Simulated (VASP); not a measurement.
Set up this calculation in VASP 6.6.1, as the native input.

| Item | Value |
| --- | --- |
| Task | single point |
| Functional | PBE |
| Dispersion | D3(BJ) |
| Potentials or basis | VASP PAW PBE potentials, release 64 (S) |
| Cutoff | 520 eV |
| k mesh | 18 × 18 × 1 |
| Occupations | gaussian, width 0.1 eV |
| Spin | no spin polarisation |
| Dipole correction | yes |
| Further INCAR settings | ALGO = Normal; EDIFF = 1e-07; NBANDS = 20 |

The structure of S lies in POSCAR:

```
S
1.0
    3.3413740227     -0.0000002559      0.0000000000
   -1.6706867898      2.8937149152      0.0000000000
    0.0000000000      0.0000000000     34.2334456000
S
4
Direct
    0.6666666667      0.3333333333      0.2710004352
    0.3333333333      0.6666666667      0.2266365513
    0.0000000000      0.0000000000      0.3132235495
    0.3333333333      0.6666666667      0.3575874335
```

The input as run:

INCAR

```
SYSTEM = S
  PREC = Accurate
  ENCUT = 520
  EDIFF = 1E-7
  ISMEAR = 0
  SIGMA = 0.1
  LREAL = .FALSE.
  LASPH = .TRUE.
  NELM = 80
  ALGO = Normal
  ISIF = 2
  LWAVE = .FALSE.
  LCHARG = .FALSE.
  LDIPOL = .TRUE.
  IDIPOL = 3
  DIPOL = 0.5 0.5 0.292
  GGA = PE
  IVDW = 12
  NBANDS = 20
```

KPOINTS

```
regular mesh
0
G
  18 18 1
  0 0 0
```

Potentials or basis: VASP PAW PBE potentials, release 64 (S).

Run with:

```console
$ cat potpaw_PBE.64/S/POTCAR > POTCAR
$ mpirun -np 1 vasp_std > vasp.out
```

It gave:

- Largest force: 0.106 eV/Å
- Band gap on the k mesh: zero (bands 12 and 13 overlap by 0.70 eV)
- Dispersion energy per atom: -0.282 eV

It took 7.6 min on 1 thread of Intel(R) Xeon(R) Platinum 8259CL CPU @ 2.50GHz (Skylake/Cascade Lake), with other jobs on the host, peak memory 0.56 GiB.
